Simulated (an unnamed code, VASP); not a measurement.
One calculation of Mg2CdTe3, two programs

```
CELL_PARAMETERS angstrom
4.23999 0.00000 0.00000
-2.11999 3.67194 0.00000
0.00000 0.00000 10.38581
ATOMIC_POSITIONS crystal
Mg 0.00000 0.00000 0.00000
Mg 0.33333 0.66667 0.66667
Cd 0.66667 0.33333 0.33333
Te 0.66667 0.33333 0.08333
Te 0.33333 0.66667 0.41667
Te 0.00000 0.00000 0.75000
```

Alike in both runs: task relaxation of cell and atoms; functional PBE; k mesh 6 × 6 × 2; occupations gaussian, width 0.1 eV; no spin polarisation.

```csv
,VASP,unnamed code
version,VASP 6.6.1,unnamed code
potentials or method,"VASP PAW PBE potentials, release 64 (Mg, Cd, Te), cutoff 600 eV","scalar-relativistic, plane waves, PAW"
valence electrons in the cell,34,88
```

The unnamed code gave:

| Quantity | Value |
| --- | --- |
| gap on the k mesh at the Fermi level, each at its own relaxed structure (eV) | 1.49 |
| relaxed volume (Å³/atom) | 34.76 |
| relaxed length of the cell vector where the two differ most in proportion (Å) | 11.285 |

Question: Estimate VASP's values.

Answer: gap on the k mesh at the Fermi level, each at its own relaxed structure (eV): 1.45; relaxed volume (Å³/atom): 35.06; relaxed length of the cell vector where the two differ most in proportion (Å): 11.322.

VASP's potentials hold 34 valence electrons a cell and the unnamed code's 88, so a difference there can come from the potentials and not from the codes.

Spin-orbit coupling is off throughout. Noted on VASP's run: the volume moved by over 15 %.

How long it took:

- unnamed code: 65 s of wall time on 1 thread of an Arm Neoverse V2, started by `dft run input.yaml --threads 1 --pin off --max-ram 2560MiB --backend cpu --events-out ev --progress --plain --runs-dir out`.

Each time is that of a single run on a shared host, so it is rough. The unnamed code's time covers its whole relaxation, of 5 steps. The unnamed code was a development build.
